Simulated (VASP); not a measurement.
Here is a VASP 6.6.1 calculation.

File INCAR:

```
  PREC = Accurate
  ENCUT = 520
  EDIFF = 1E-6
  ISMEAR = 0
  SIGMA = 0.15
  LREAL = F
  LASPH = T
  NELM = 100
  ALGO = Fast
  ISIF = 2
  LWAVE = F
  LCHARG = T
  GGA = PE
  LELF = T
  LVHAR = T
  NBANDS = 10
```

Contents of KPOINTS:

```
regular mesh
0
Gamma
  12 12 12
```

File POSCAR:

```
Rb
1.0
   -2.8060000000      2.8130150000      2.8130150000
    2.8060000000     -2.7989850000      2.7989850000
    2.8060000000      2.7989850000     -2.7989850000
Rb
1
Direct
    0.0000000000      0.0000000000      0.0000000000
```

Potentials or basis: VASP PAW PBE potentials, release 64 (Rb_sv).

Command:

```console
$ cat potpaw_PBE.64/Rb_sv/POTCAR > POTCAR
$ mpirun -np 1 vasp_std > vasp.out
```

(1) What does it give for the pressure?

(2) Predict the band gap on the k mesh.

Answers

(1) 0.1 GPa.

(2) zero (an odd number of electrons rules out a gap without spin polarisation).

Caveat: the cell differs from its parent crystal (strain +0.0050 x Voigt [0, 0, 0, 1, 0, 0]).

Run time: the PBE single point behind this took 1.9 min of wall time on one MPI rank of AMD EPYC 9R45 (Zen 5). The host was shared, so the time is rough.
